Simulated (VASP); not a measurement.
# Fe (Fm-3m) in VASP: a series of runs

Runs on Fe. Level: r2SCAN. Tasks: single point.

Program: VASP 6.6.1. These are calculated values, not measurements. Logs are shortened: lines on timing, memory, paths and dates and some standing lists are left out, and cuts for length are marked.

## Step 1: The cell of the first run

It takes space group Fm-3m (No. 225, cubic). Conventional cell: a = 3.270 Å, b = 3.270 Å, c = 3.270 Å, α = 90.00°, β = 90.00°, γ = 90.00°. Fe (site symmetry m-3m) has 12 Fe at 2.31 Å within 3.1 Å.

## Step 2: Single point, r2SCAN (volume scaled by 0.88)

The input, POSCAR:

```
Fe
1.0
    0.0000000000      1.6350908285      1.6350908285
    1.6350908285      0.0000000000      1.6350908285
    1.6350908285      1.6350908285      0.0000000000
Fe
1
Direct
    0.0000000000      0.0000000000      0.0000000000
```

The input, INCAR.step1:

```
SYSTEM = Fe
PREC = Accurate ; ENCUT = 520
ISMEAR = -1 ; SIGMA = 0.1
LREAL = .False. ; LASPH = .True.
NELM = 80 ; NBANDS = 10
GGA = PE ; ALGO = Normal
EDIFF = 1E-4 ; LWAVE = .True.
LCHARG = .False.
```

The input, INCAR.step2:

```
SYSTEM = Fe
PREC = Accurate ; ENCUT = 520
EDIFF = 1E-6 ; ISMEAR = -1
SIGMA = 0.1 ; LREAL = .False.
LASPH = .True. ; NELM = 80
ALGO = Normal ; ISIF = 2
LWAVE = .False. ; LCHARG = .False.
METAGGA = R2SCAN ; LMIXTAU = .True.
NBANDS = 10 ; ISTART = 1
```

The input, KPOINTS:

```
Automatic mesh
0
Gamma
  18 18 18
  0 0 0
```

Potentials or basis: VASP PAW PBE potentials, release 64 (Fe).

Launch:

```bash
$ cat potpaw_PBE.64/Fe/POTCAR > POTCAR
$ cp INCAR.step1 INCAR
$ mpirun -np 1 vasp_std > vasp.out
$ cp INCAR.step2 INCAR
$ mpirun -np 1 vasp_std > vasp.out
```

OUTCAR:

```text
SYSTEM = Fe
   PREC = Accurate
   ENCUT = 520
   EDIFF = 1E-6
   ISMEAR = -1
   LREAL = .False.
   LASPH = .True.
   NELM = 80
   ISIF = 2
   METAGGA = R2SCAN
   ISTART = 1

 ion  position               nearest neighbor table
   1  0.000  0.000  0.000-

  LATTYP: Found a face centered cubic cell.
 ALAT       =     3.2701816570

  Lattice vectors:

 A1 = (   0.0000000000,   1.6350908285,   1.6350908285)
 A2 = (   1.6350908285,   0.0000000000,   1.6350908285)
 A3 = (   1.6350908285,   1.6350908285,   0.0000000000)

Analysis of symmetry for initial positions (statically):
=====================================================================
 Subroutine PRICEL returns:
 Original cell was already a primitive cell.

 Routine SETGRP: Setting up the symmetry group for a
 face centered cubic supercell.

 Subroutine GETGRP returns: Found 48 space group operations
 (whereof 48 operations were pure point group operations)
 out of a pool of 48 trial point group operations.

The static configuration has the point symmetry O_h .

Analysis of symmetry for dynamics (positions and initial velocities):
=====================================================================
 Subroutine PRICEL returns:
 Original cell was already a primitive cell.

 Routine SETGRP: Setting up the symmetry group for a
 face centered cubic supercell.

 Subroutine GETGRP returns: Found 48 space group operations
 (whereof 48 operations were pure point group operations)
 out of a pool of 48 trial point group operations.

The dynamic configuration has the point symmetry O_h .

 Subroutine INISYM returns: Found 48 space group operations
 (whereof 48 operations are pure point group operations),
 and found     1 'primitive' translations

----------------------------------------------------------------------------------------

                                     Primitive cell

  volume of cell :       8.7429

  direct lattice vectors                    reciprocal lattice vectors
     0.000000000  1.635090829  1.635090829    -0.305793410  0.305793410  0.305793410
     1.635090829  0.000000000  1.635090829     0.305793410 -0.305793410  0.305793410
     1.635090829  1.635090829  0.000000000     0.305793410  0.305793410 -0.305793410

  length of vectors
     2.312367625  2.312367625  2.312367625     0.529649723  0.529649723  0.529649723

  position of ions in fractional coordinates (direct lattice)
     0.000000000  0.000000000  0.000000000

  ion indices of the primitive-cell ions
   primitive index   ion index
                 1           1

----------------------------------------------------------------------------------------

 KPOINTS: Automatic mesh

Automatic generation of k-mesh.
 Grid dimensions read from file:
 generate k-points for:   18   18   18

 Generating k-lattice:

  Cartesian coordinates                     Fractional coordinates (reciprocal lattice)
    -0.016988523  0.016988523  0.016988523     0.055555556  0.000000000  0.000000000
     0.016988523 -0.016988523  0.016988523     0.000000000  0.055555556  0.000000000
     0.016988523  0.016988523 -0.016988523     0.000000000  0.000000000  0.055555556

  Length of vectors
     0.029424985  0.029424985  0.029424985

  Shift w.r.t. Gamma in fractional coordinates (k-lattice)
     0.000000000  0.000000000  0.000000000

 Subroutine IBZKPT returns following result:
 ===========================================

 Found    195 irreducible k-points:

 Following reciprocal coordinates:
            Coordinates               Weight
  0.000000  0.000000  0.000000      1.000000
  0.055556  0.000000  0.000000      8.000000
  0.111111  0.000000  0.000000      8.000000
  0.166667  0.000000  0.000000      8.000000
  0.222222  0.000000  0.000000      8.000000
  0.277778  0.000000  0.000000      8.000000
[... 16 lines left out ...]
 -0.277778  0.055556  0.000000     24.000000
 -0.222222  0.055556  0.000000     24.000000
 [... further k-points ...]
   k-points           NKPTS =    195   k-points in BZ     NKDIM =    195   number of bands    NBANDS=     10
   number of dos      NEDOS =    301   number of ions     NIONS =      1
   total plane-waves  NPLWV =   5832
   dimension x,y,z NGX =    18 NGY =   18 NGZ =   18
   dimension x,y,z NGXF=    36 NGYF=   36 NGZF=   36
   ions per type =               1
   NGX,Y,Z   is equivalent  to a cutoff of  12.94, 12.94, 12.94 a.u.
   NGXF,Y,Z  is equivalent  to a cutoff of  25.88, 25.88, 25.88 a.u.
 SYSTEM =  Fe
   PREC   = accura    normal or accurate (medium, high low for compatibility)
   ISTART =      1    job   : 0-new  1-cont  2-samecut
   ICHARG =      0    charge: 1-file 2-atom 10-const
   ISPIN  =      1    spin polarized calculation?
   LNONCOLLINEAR =      F non collinear calculations
   LSORBIT =      F    spin-orbit coupling
   LASPH  =      T    aspherical Exc in radial PAW
   ENCUT  =  520.0 eV  38.22 Ry    6.18 a.u.   4.30  4.30  4.30*2*pi/ulx,y,z
   NELM   =     80;   NELMIN=  2; NELMDL=  0     # of ELM steps
   EDIFF  = 0.1E-05   stopping-criterion for ELM
   LREAL  =      F    real-space projection
   EDIFFG = 0.1E-04   stopping-criterion for IOM
   NSW    =      0    number of steps for IOM
   IBRION =     -1    ionic relax: 0-MD 1-quasi-New 2-CG
   NFREE  =      0    steps in history (QN), initial steepest desc. (CG)
   ISIF   =      2    stress and relaxation
   ISYM   =      2    0-nonsym 1-usesym 2-fastsym
   POTIM  = 0.5000    time-step for ionic-motion
   TEBEG  =    0.0;   TEEND  =   0.0 temperature during run
   PSTRESS=    0.0 pullay stress
   NELECT =       8.0000    total number of electrons
   NUPDOWN=      -1.0000    fix difference up-down
   EMIN   =  10.00;   EMAX   =-10.00  energy-range for DOS
   EFERMI =   0.00;   METHOD = LEGACY
   ISMEAR =    -1;   SIGMA  =   0.10  broadening in eV -4-tet -1-fermi 0-gaus
   EFERMI_NEDOS =   21; number of points for ismear=-14 and -15
   IALGO  =     38    algorithm
   IMIX   =      4    mixing-type and parameters
     AMIX     =   0.40;   BMIX     =  1.00
     AMIX_MAG =   1.60;   BMIX_MAG =  1.00
  volume/ion in A,a.u.               =       8.74        59.00
  Fermi-wavevector in a.u.,A,eV,Ry     =   1.589350  3.003436 34.368782  2.526034
  Thomas-Fermi vector in A             =   2.688213
   LORBIT       =      0    0 simple, 1 ext, 2 COOP (PROOUT), +10 PAW based schemes
   METAGGA = R2SCAN    functional components
   LHFCALC =     F    Hartree Fock is set to
   AEXX    =    0.0000 exact exchange contribution
   IVDW    =     0    specifies the selected vdW correction
   LEPSILON=     F    determine dielectric tensor
   LRPA    =     F    only Hartree local field effects (RPA)
 non-spin polarized calculation
  energy-cutoff  :      520.00
  volume of cell :        8.74
 maximum number of plane-waves:       259
 NGX is ok and might be reduce to    18
   NGX =  9   NGY =  9   NGZ =  9

 number of electron       8.0000006 magnetization

 Free energy of the ion-electron system (eV)
  ---------------------------------------------------
  ext. energy  EPLUGINS =         0.00000000
  ---------------------------------------------------
  free energy    TOTEN  =       -13.45081669 eV

  energy without entropy =      -13.40699875  energy(sigma->0) =      -13.42890772

 E-fermi :   8.5589     XC(G=0): -16.1140

 val. band max:        8.5384713311   @ k =  -0.2778   0.1111   0.0000
 cond. band min:       8.5619047465   @ k =   0.1667   0.0556   0.0000
 fundamental gap:      0.0234334154
 Fermi energy:         8.5588751630

 k-point     1 :       0.0000    0.0000    0.0000
  band No.  band energies     occupation
      1      -1.6899      2.00000
      2       6.4695      2.00000
      3       6.4695      2.00000
      4       6.4695      2.00000
      5       8.4728      1.40551
      6       8.4728      1.40551
      7      34.2843      0.00000
      8      41.4612      0.00000
      9      41.4612      0.00000
     10      41.4613      0.00000

 k-point     2 :       0.0556    0.0000    0.0000
  band No.  band energies     occupation
      1      -1.5331      2.00000
      2       6.4024      2.00000
      3       6.5196      2.00000
      4       6.5196      2.00000
      5       8.4470      1.50747
      6       8.4470      1.50747
      7      34.2062      0.00000
      8      39.6842      0.00000
      9      41.3446      0.00000
     10      41.3446      0.00000

 k-point     3 :       0.1111    0.0000    0.0000
  band No.  band energies     occupation
      1      -1.0749      2.00000
      2       6.2221      2.00000
      3       6.6492      2.00000
      4       6.6492      2.00000
      5       8.3916      1.68397
      6       8.3916      1.68397
      7      33.6310      0.00000
      8      37.2469      0.00000
      9      41.0754      0.00000
     10      41.0754      0.00000

 k-point     4 :       0.1667    0.0000    0.0000
  band No.  band energies     occupation
      1      -0.3567      2.00000
      2       5.9909      2.00000
      3       6.7897      2.00000
      4       6.7897      2.00000
      5       8.3771      1.72050
      6       8.3771      1.72050
      7      31.7548      0.00000
      8      35.9377      0.00000
      9      40.7800      0.00000
     10      40.7801      0.00000
[... 222 lines left out ...]
 k-point    22 :      -0.3333    0.0556    0.0000
  band No.  band energies     occupation
      1       2.3374      2.00000
      2       6.4105      2.00000
      3       6.5091      2.00000
      4       6.6162      2.00000
      5       9.0856      0.01026
      6       9.7537      0.00001
      7      22.9617      0.00000
      8      33.1879      0.00000
      9      38.4393      0.00000
     10      41.9779      0.00000

 k-point    23 :      -0.2778    0.0556    0.0000
  band No.  band energies     occupation
      1       1.8042      2.00000
      2       5.8467      2.00000
      3       6.6633      2.00000
      4       6.7787      2.00000
      5       8.6583      0.53997
      6       9.3144      0.00105
      7      25.5094      0.00000
      8      33.7423      0.00000
      9      38.8155      0.00000
     10      42.2268      0.00000

 k-point    24 :      -0.2222    0.0556    0.0000
  band No.  band energies     occupation
      1       0.9638      2.00000
      2       5.7030      2.00000
      3       6.8029      2.00000
      4       6.9039      2.00000
      5       8.3029      1.85648
      6       8.9226      0.05129
      7      28.2440      0.00000
      8      34.3306      0.00000
      9      39.3026      0.00000
     10      42.2145      0.00000

 [... further k-points ...]
[... 5 lines left out ...]
  --------------------------------------------------------------------------------------
  -------------------------------------------------------------------------------------
  Total        2.9796108      2.9796108      2.9796108     -0.0000000      0.0000000      0.0000000
  in kB      546.0274612    546.0274612    546.0274612     -0.0000000      0.0000000      0.0000000
  external PRESSURE =     546.0274612 kB  Pullay stress =       0.0000000 kB

 VOLUME and BASIS-vectors are now :
 -----------------------------------------------------------------------------
  energy-cutoff  :      520.00
  volume of cell :        8.74
      direct lattice vectors                 reciprocal lattice vectors
     0.000000000  1.635090829  1.635090829    -0.305793410  0.305793410  0.305793410
     1.635090829  0.000000000  1.635090829     0.305793410 -0.305793410  0.305793410
     1.635090829  1.635090829  0.000000000     0.305793410  0.305793410 -0.305793410

 POSITION                                       TOTAL-FORCE (eV/Angst)
 -----------------------------------------------------------------------------------
      0.00000      0.00000      0.00000         0.000000      0.000000      0.000000
 -----------------------------------------------------------------------------------
    total drift:                                0.000000     -0.000000     -0.000000

  FREE ENERGIE OF THE ION-ELECTRON SYSTEM (eV)
  ---------------------------------------------------
  free  energy   TOTEN  =       -13.4508166935 eV

  energy  without entropy=      -13.4069987453  energy(sigma->0) =      -13.42890772
```

Wall time 31 s (1 thread of Intel Xeon Platinum 8488C (Sapphire Rapids), shared host); peak memory 0.14 GiB.

Results:

```
Free energy            : -13.4508 eV
Pressure               : 54.6 GPa
Band gap on the k mesh : zero (band 4 reaches 10.24 eV, above the bottom of band 5 at 7.65 eV)
```

Levels at points of the mesh, in eV from the Fermi level:
| k point | band 2 | band 3 | band 4 | band 5 | band 6 | band 7 |
| --- | --- | --- | --- | --- | --- | --- |
| (0.00, 0.00, 0.00) | -2.09 | -2.09 | -2.09 | -0.09 | -0.09 | 25.73 |
| (0.50, 0.00, 0.00) | -2.24 | -2.24 | 0.13 | 1.31 | 1.31 | 10.46 |
| (0.50, 0.50, 0.00) | -5.47 | 1.25 | 1.68 | 1.68 | 3.87 | 14.05 |

Caveat: the PAW data sets were made with another functional, which shifts forces and pressure a little; the run has no spin polarisation. Spin polarisation is off, so any magnetic state and its effect on volume and gap are missing.

(Part 1 of 2 ends here.)
